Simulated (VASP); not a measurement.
# Pd (Fm-3m) in VASP: single point with PBEsol

Aim: the single point of Pd with PBEsol.

Program: VASP 6.6.1. These are calculated values, not measurements. Logs are shortened: lines on timing, memory, paths and dates and some standing lists are left out, and cuts for length are marked.

## (1) The cell of the first run

It takes space group Fm-3m (No. 225, cubic). Conventional cell: a = 3.875 Å, b = 3.875 Å, c = 3.875 Å, α = 90.00°, β = 90.00°, γ = 90.00°. Within 3.6 Å of Pd (site symmetry m-3m) lie 12 Pd at 2.74 Å.

## (2) Single point, PBEsol

INCAR

```
SYSTEM = Pd
PREC = Accurate
ENCUT = 520
EDIFF = 1E-7
ISMEAR = 0
SIGMA = 0.1
LREAL = .FALSE.
LASPH = .TRUE.
NELM = 60
ALGO = Fast
ISIF = 2
LWAVE = .FALSE.
LCHARG = .TRUE.
GGA = PS
LELF = .TRUE.
LVHAR = .TRUE.
NBANDS = 11
```

KPOINTS

```
regular mesh
0
G
  18 18 18
  0 0 0
```

POSCAR

```
Pd
1.0
    0.0000000000      1.9375087863      1.9375087863
    1.9375087863      0.0000000000      1.9375087863
    1.9375087863      1.9375087863      0.0000000000
Pd
1
Direct
    0.0000000000      0.0000000000      0.0000000000
```

Potentials or basis: VASP PAW PBE potentials, release 64 (Pd).

Run with:

```
> cat potpaw_PBE.64/Pd/POTCAR > POTCAR
> mpirun -np 1 vasp_std > vasp.out
```

OUTCAR:

```text
SYSTEM = Pd
   PREC = Accurate
   ENCUT = 520
   EDIFF = 1E-7
   ISMEAR = 0
   LREAL = .FALSE.
   LASPH = .TRUE.
   NELM = 60
   ISIF = 2
   GGA = PS

 ion  position               nearest neighbor table
   1  0.000  0.000  0.000-

  LATTYP: Found a face centered cubic cell.
 ALAT       =     3.8750175726

  Lattice vectors:

 A1 = (   0.0000000000,   1.9375087863,   1.9375087863)
 A2 = (   1.9375087863,   0.0000000000,   1.9375087863)
 A3 = (   1.9375087863,   1.9375087863,   0.0000000000)

Analysis of symmetry for initial positions (statically):
=====================================================================
 Subroutine PRICEL returns:
 Original cell was already a primitive cell.

 Routine SETGRP: Setting up the symmetry group for a
 face centered cubic supercell.

 Subroutine GETGRP returns: Found 48 space group operations
 (whereof 48 operations were pure point group operations)
 out of a pool of 48 trial point group operations.

The static configuration has the point symmetry O_h .

Analysis of symmetry for dynamics (positions and initial velocities):
=====================================================================
 Subroutine PRICEL returns:
 Original cell was already a primitive cell.

 Routine SETGRP: Setting up the symmetry group for a
 face centered cubic supercell.

 Subroutine GETGRP returns: Found 48 space group operations
 (whereof 48 operations were pure point group operations)
 out of a pool of 48 trial point group operations.

The dynamic configuration has the point symmetry O_h .

 Subroutine INISYM returns: Found 48 space group operations
 (whereof 48 operations are pure point group operations),
 and found     1 'primitive' translations

----------------------------------------------------------------------------------------

                                     Primitive cell

  volume of cell :      14.5466

  direct lattice vectors                    reciprocal lattice vectors
     0.000000000  1.937508786  1.937508786    -0.258063346  0.258063346  0.258063346
     1.937508786  0.000000000  1.937508786     0.258063346 -0.258063346  0.258063346
     1.937508786  1.937508786  0.000000000     0.258063346  0.258063346 -0.258063346

  length of vectors
     2.740051203  2.740051203  2.740051203     0.446978827  0.446978827  0.446978827

  position of ions in fractional coordinates (direct lattice)
     0.000000000  0.000000000  0.000000000

  ion indices of the primitive-cell ions
   primitive index   ion index
                 1           1

----------------------------------------------------------------------------------------

 KPOINTS: regular mesh

Automatic generation of k-mesh.
 Grid dimensions read from file:
 generate k-points for:   18   18   18

 Generating k-lattice:

  Cartesian coordinates                     Fractional coordinates (reciprocal lattice)
    -0.014336853  0.014336853  0.014336853     0.055555556  0.000000000  0.000000000
     0.014336853 -0.014336853  0.014336853     0.000000000  0.055555556  0.000000000
     0.014336853  0.014336853 -0.014336853     0.000000000  0.000000000  0.055555556

  Length of vectors
     0.024832157  0.024832157  0.024832157

  Shift w.r.t. Gamma in fractional coordinates (k-lattice)
     0.000000000  0.000000000  0.000000000

 Subroutine IBZKPT returns following result:
 ===========================================

 Found    195 irreducible k-points:

 Following reciprocal coordinates:
            Coordinates               Weight
  0.000000  0.000000  0.000000      1.000000
  0.055556  0.000000  0.000000      8.000000
  0.111111  0.000000  0.000000      8.000000
  0.166667  0.000000  0.000000      8.000000
  0.222222  0.000000  0.000000      8.000000
  0.277778  0.000000  0.000000      8.000000
[... 16 lines left out ...]
 -0.277778  0.055556  0.000000     24.000000
 -0.222222  0.055556  0.000000     24.000000
 [... further k-points ...]
   k-points           NKPTS =    195   k-points in BZ     NKDIM =    195   number of bands    NBANDS=     11
   number of dos      NEDOS =    301   number of ions     NIONS =      1
   total plane-waves  NPLWV =   8000
   dimension x,y,z NGX =    20 NGY =   20 NGZ =   20
   dimension x,y,z NGXF=    40 NGYF=   40 NGZF=   40
   ions per type =               1
   NGX,Y,Z   is equivalent  to a cutoff of  12.13, 12.13, 12.13 a.u.
   NGXF,Y,Z  is equivalent  to a cutoff of  24.27, 24.27, 24.27 a.u.
 SYSTEM =  Pd
   PREC   = accura    normal or accurate (medium, high low for compatibility)
   ISTART =      0    job   : 0-new  1-cont  2-samecut
   ICHARG =      2    charge: 1-file 2-atom 10-const
   ISPIN  =      1    spin polarized calculation?
   LNONCOLLINEAR =      F non collinear calculations
   LSORBIT =      F    spin-orbit coupling
   LASPH  =      T    aspherical Exc in radial PAW
   ENCUT  =  520.0 eV  38.22 Ry    6.18 a.u.   5.09  5.09  5.09*2*pi/ulx,y,z
   NELM   =     60;   NELMIN=  2; NELMDL= -5     # of ELM steps
   EDIFF  = 0.1E-06   stopping-criterion for ELM
   LREAL  =      F    real-space projection
   EDIFFG = 0.1E-05   stopping-criterion for IOM
   NSW    =      0    number of steps for IOM
   IBRION =     -1    ionic relax: 0-MD 1-quasi-New 2-CG
   NFREE  =      0    steps in history (QN), initial steepest desc. (CG)
   ISIF   =      2    stress and relaxation
   ISYM   =      2    0-nonsym 1-usesym 2-fastsym
   POTIM  = 0.5000    time-step for ionic-motion
   TEBEG  =    0.0;   TEEND  =   0.0 temperature during run
   PSTRESS=    0.0 pullay stress
   NELECT =      10.0000    total number of electrons
   NUPDOWN=      -1.0000    fix difference up-down
   EMIN   =  10.00;   EMAX   =-10.00  energy-range for DOS
   EFERMI =   0.00;   METHOD = LEGACY
   ISMEAR =     0;   SIGMA  =   0.10  broadening in eV -4-tet -1-fermi 0-gaus
   EFERMI_NEDOS =   21; number of points for ismear=-14 and -15
   IALGO  =     68    algorithm
   IMIX   =      4    mixing-type and parameters
     AMIX     =   0.40;   BMIX     =  1.00
     AMIX_MAG =   1.60;   BMIX_MAG =  1.00
  volume/ion in A,a.u.               =      14.55        98.17
  Fermi-wavevector in a.u.,A,eV,Ry     =   1.444845  2.730360 28.403196  2.087576
  Thomas-Fermi vector in A             =   2.563094
   LORBIT       =      0    0 simple, 1 ext, 2 COOP (PROOUT), +10 PAW based schemes
   GGA     = PS    functional components
   LHFCALC =     F    Hartree Fock is set to
   AEXX    =    0.0000 exact exchange contribution
   IVDW    =     0    specifies the selected vdW correction
   LEPSILON=     F    determine dielectric tensor
   LRPA    =     F    only Hartree local field effects (RPA)
 non-spin polarized calculation
 RMM-DIIS sequential band-by-band and
 Gauss-broadening in eV      SIGMA  =   0.10
  energy-cutoff  :      520.00
  volume of cell :       14.55
 maximum number of plane-waves:       403
   NGX = 11   NGY = 11   NGZ = 11

 number of electron      10.0000002 magnetization

 Free energy of the ion-electron system (eV)
  ---------------------------------------------------
  ext. energy  EPLUGINS =         0.00000000
  ---------------------------------------------------
  free energy    TOTEN  =        -5.96953476 eV

  energy without entropy =       -5.95803236  energy(sigma->0) =       -5.96378356

 E-fermi :   9.8600     XC(G=0): -13.4668

 val. band max:        9.8588025180   @ k =  -0.4444   0.3889   0.1111
 cond. band min:       9.8606475497   @ k =   0.5000   0.1111   0.0000
 fundamental gap:      0.0018450317
 Fermi energy:         9.8600337876

 k-point     1 :       0.0000    0.0000    0.0000
  band No.  band energies     occupation
      1       2.5082      2.00000
      2       6.9383      2.00000
      3       6.9383      2.00000
      4       6.9383      2.00000
      5       8.6089      2.00000
      6       8.6089      2.00000
      7      26.9894      0.00000
      8      31.8396      0.00000
      9      31.8396      0.00000
     10      31.8396      0.00000
     11      37.1081      0.00000

 k-point     2 :       0.0556    0.0000    0.0000
  band No.  band energies     occupation
      1       2.6221      2.00000
      2       6.8964      2.00000
      3       6.9786      2.00000
      4       6.9786      2.00000
      5       8.5890      2.00000
      6       8.5890      2.00000
      7      27.1155      0.00000
      8      31.0776      0.00000
      9      31.9738      0.00000
     10      31.9738      0.00000
     11      37.4718      0.00000

 k-point     3 :       0.1111    0.0000    0.0000
  band No.  band energies     occupation
      1       2.9513      2.00000
      2       6.7918      2.00000
      3       7.0838      2.00000
      4       7.0838      2.00000
      5       8.5472      2.00000
      6       8.5472      2.00000
      7      27.4039      0.00000
      8      29.5339      0.00000
      9      32.3556      0.00000
     10      32.3556      0.00000
     11      37.4198      0.00000

 k-point     4 :       0.1667    0.0000    0.0000
  band No.  band energies     occupation
      1       3.4484      2.00000
      2       6.6922      2.00000
      3       7.2022      2.00000
      4       7.2022      2.00000
      5       8.5399      2.00000
      6       8.5399      2.00000
      7      27.1445      0.00000
      8      28.3273      0.00000
      9      32.9134      0.00000
     10      32.9134      0.00000
     11      36.2836      0.00000
[... 239 lines left out ...]
 k-point    22 :      -0.3333    0.0556    0.0000
  band No.  band energies     occupation
      1       4.5892      2.00000
      2       7.0286      2.00000
      3       7.1143      2.00000
      4       8.0577      2.00000
      5       9.1405      2.00000
      6       9.8720      0.86562
      7      20.7532      0.00000
      8      27.1529      0.00000
      9      31.0485      0.00000
     10      33.1335      0.00000
     11      36.0835      0.00000

 k-point    23 :      -0.2778    0.0556    0.0000
  band No.  band energies     occupation
      1       4.5412      2.00000
      2       7.0821      2.00000
      3       7.2290      2.00000
      4       7.2951      2.00000
      5       8.7747      2.00000
      6       9.3925      2.00000
      7      22.7917      0.00000
      8      27.6730      0.00000
      9      31.6971      0.00000
     10      34.6247      0.00000
     11      35.0637      0.00000

 k-point    24 :      -0.2222    0.0556    0.0000
  band No.  band energies     occupation
      1       4.2473      2.00000
      2       6.6960      2.00000
      3       7.2722      2.00000
      4       7.3090      2.00000
      5       8.4798      2.00000
      6       9.0198      2.00000
      7      24.8345      0.00000
      8      28.0886      0.00000
      9      32.1524      0.00000
     10      34.4950      0.00000
     11      34.9228      0.00000

 [... further k-points ...]

------------------------ aborting loop because EDIFF is reached ----------------------------------------

  FORCE on cell =-STRESS in cart. coord.  units (eV):
  Direction    XX          YY          ZZ          XY          YZ          ZX
  --------------------------------------------------------------------------------------
  -------------------------------------------------------------------------------------
  Total       -0.0315502     -0.0315502     -0.0315502     -0.0000000     -0.0000000      0.0000000
  in kB       -3.4749754     -3.4749754     -3.4749754     -0.0000000     -0.0000000      0.0000000
  external PRESSURE =      -3.4749754 kB  Pullay stress =       0.0000000 kB

 VOLUME and BASIS-vectors are now :
 -----------------------------------------------------------------------------
  energy-cutoff  :      520.00
  volume of cell :       14.55
      direct lattice vectors                 reciprocal lattice vectors
     0.000000000  1.937508786  1.937508786    -0.258063346  0.258063346  0.258063346
     1.937508786  0.000000000  1.937508786     0.258063346 -0.258063346  0.258063346
     1.937508786  1.937508786  0.000000000     0.258063346  0.258063346 -0.258063346

 POSITION                                       TOTAL-FORCE (eV/Angst)
 -----------------------------------------------------------------------------------
      0.00000      0.00000      0.00000         0.000000      0.000000      0.000000
 -----------------------------------------------------------------------------------
    total drift:                                0.000000     -0.000000      0.000000

  FREE ENERGIE OF THE ION-ELECTRON SYSTEM (eV)
  ---------------------------------------------------
  free  energy   TOTEN  =        -5.9695347565 eV

  energy  without entropy=       -5.9580323589  energy(sigma->0) =       -5.96378356
```

It took 44 s on 1 thread of Intel Xeon 8259CL, shared host; peak memory 0.15 GiB.

Results:

* Free energy: -5.9695 eV
* Pressure: -0.3 GPa
* Band gap on the k mesh: zero (bands 5 and 6 overlap by 1.62 eV)

Levels at points of the mesh, in eV from the Fermi level:
| k point | band 1 | band 2 | band 3 | band 4 | band 5 | band 6 | band 7 | band 8 | band 9 | band 10 |
| --- | --- | --- | --- | --- | --- | --- | --- | --- | --- | --- |
| (0.00, 0.00, 0.00) | -7.35 | -2.92 | -2.92 | -2.92 | -1.25 | -1.25 | 17.13 | 21.98 | 21.98 | 21.98 |
| (0.50, 0.00, 0.00) | -5.46 | -2.97 | -2.97 | -0.02 | -0.02 | 0.89 | 7.37 | 16.49 | 21.14 | 21.14 |
| (0.50, 0.50, 0.00) | -5.55 | -5.25 | -0.04 | 0.30 | 0.30 | 3.25 | 10.86 | 13.18 | 13.18 | 21.68 |

Caveat: the PAW data sets were made with another functional, which shifts forces and pressure a little.
